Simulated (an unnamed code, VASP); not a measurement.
## Si in VASP and in the unnamed code

The input INCAR:

```
SYSTEM = Si
  PREC = Accurate
  ENCUT = 500
  EDIFF = 1E-6
  ISMEAR = 0
  SIGMA = 0.15
  LREAL = .False.
  LASPH = .True.
  NELM = 120
  ALGO = Normal
  ISIF = 2
  LWAVE = .False.
  LCHARG = .True.
  LELF = .True.
  LVHAR = .True.
  NBANDS = 46
  GGA_COMPAT = .False.
```

The input KPOINTS:

```
regular mesh
0
Gamma
  7 7 4
  0 0 0
```

The input POSCAR:

```
Si
1.0
   -3.2836945321      3.2836945321     -3.2836945321
   -3.2836945321     -3.2836945321      3.2836945321
    0.0000000000      6.3552570298      6.3552570298
Si
16
Direct
    0.8977581535      0.8977581535      0.8278831488
    0.3977581535      0.3977581535      0.3111936559
    0.2500000000      0.9544836931      0.9805733197
    0.7500000000      0.4544836931      0.4638838267
    0.6477581535      0.1477581535      0.8749187440
    0.1477581535      0.6477581535      0.3582292511
    0.7044836931      0.5000000000      0.7222285732
    0.2044836931      0.0000000000      0.2055390803
    0.6022418465      0.6022418465      0.0998845046
    0.1022418465      0.1022418465      0.6165739976
    0.2500000000      0.5455163069      0.9805733197
    0.7500000000      0.0455163069      0.4638838267
    0.8522418465      0.3522418465      0.0528489095
    0.3522418465      0.8522418465      0.5695384024
    0.2955163069      0.5000000000      0.7222285732
    0.7955163069      0.0000000000      0.2055390803
```

Input for the unnamed code:

```yaml
crystal:
  lattice:
    - [-3.2836945321, 3.2836945321, -3.2836945321]
    - [-3.2836945321, -3.2836945321, 3.2836945321]
    - [0.0, 6.3552570298, 6.3552570298]
  atoms:
    - { symbol: Si, position: [0.8977581535, 0.8977581535, 0.8278831488] }
    - { symbol: Si, position: [0.3977581535, 0.3977581535, 0.3111936559] }
    - { symbol: Si, position: [0.25, 0.9544836931, 0.9805733197] }
    - { symbol: Si, position: [0.75, 0.4544836931, 0.4638838267] }
    - { symbol: Si, position: [0.6477581535, 0.1477581535, 0.874918744] }
    - { symbol: Si, position: [0.1477581535, 0.6477581535, 0.3582292511] }
    - { symbol: Si, position: [0.7044836931, 0.5, 0.7222285732] }
    - { symbol: Si, position: [0.2044836931, 0.0, 0.2055390803] }
    - { symbol: Si, position: [0.6022418465, 0.6022418465, 0.0998845046] }
    - { symbol: Si, position: [0.1022418465, 0.1022418465, 0.6165739976] }
    - { symbol: Si, position: [0.25, 0.5455163069, 0.9805733197] }
    - { symbol: Si, position: [0.75, 0.0455163069, 0.4638838267] }
    - { symbol: Si, position: [0.8522418465, 0.3522418465, 0.0528489095] }
    - { symbol: Si, position: [0.3522418465, 0.8522418465, 0.5695384024] }
    - { symbol: Si, position: [0.2955163069, 0.5, 0.7222285732] }
    - { symbol: Si, position: [0.7955163069, 0.0, 0.2055390803] }
basis:
  ecutwfc: 420
kpoints:
  mp_grid: { grid: [7, 7, 4] }
hamiltonian:
  xc: lda
scf:
  occupations: { method: gaussian, width: 0.15 }
output:
  forces: true
  stress: true
  eigenvalues: true
```

Alike in both runs: task single point; functional LDA; k mesh 7 × 7 × 4; occupations gaussian, width 0.15 eV; no spin polarisation.

|  | VASP | unnamed code |
| --- | --- | --- |
| version | VASP 6.6.1 | unnamed code |
| potentials or method | VASP PAW LDA potentials, release 64 (Si) | scalar-relativistic, plane waves, PAW |
| plane-wave cutoff (eV) | 500 | 420 |
| valence electrons in the cell | 64 | 64 |

|  | VASP | unnamed code | unnamed code less VASP |
| --- | --- | --- | --- |
| gap on the k mesh at the Fermi level (eV) | none | none | - |
| pressure (GPa) | 5.1 | 5.0 | -0.06 |
| traceless stress, the component that is largest in VASP (GPa) | 4.80 | 4.79 | -0.012 |
| rms of the force components (eV/Å) | 1.121 | 1.120 | -0.0013 |

LDA's correlation is that of Perdew and Zunger in VASP and of Perdew and Wang (1992) in the unnamed code. Atom by atom the forces differ by 0.005 eV/Å (rms over components). A gap of «none» marks a metal or a gap that the smearing closes.

Run times:

|  | VASP | unnamed code |
| --- | --- | --- |
| wall time | not given | 50 s |
| run on | 1 core | 2 threads |
| processor | virtual AMD Turin | Intel Xeon Platinum 8259CL (Skylake/Cascade Lake) |
| launch command | `mpirun -np 1 vasp_std > vasp.out` | `dft run input.yaml --threads 2 --pin off --max-ram 5120MiB --backend cpu --events-out ev --progress --plain --runs-dir out` |

Each run was timed once on a host shared with other jobs, which can slow it. A time includes anything else that the run computed. The unnamed code was a development build. These times show the scale of the cost.
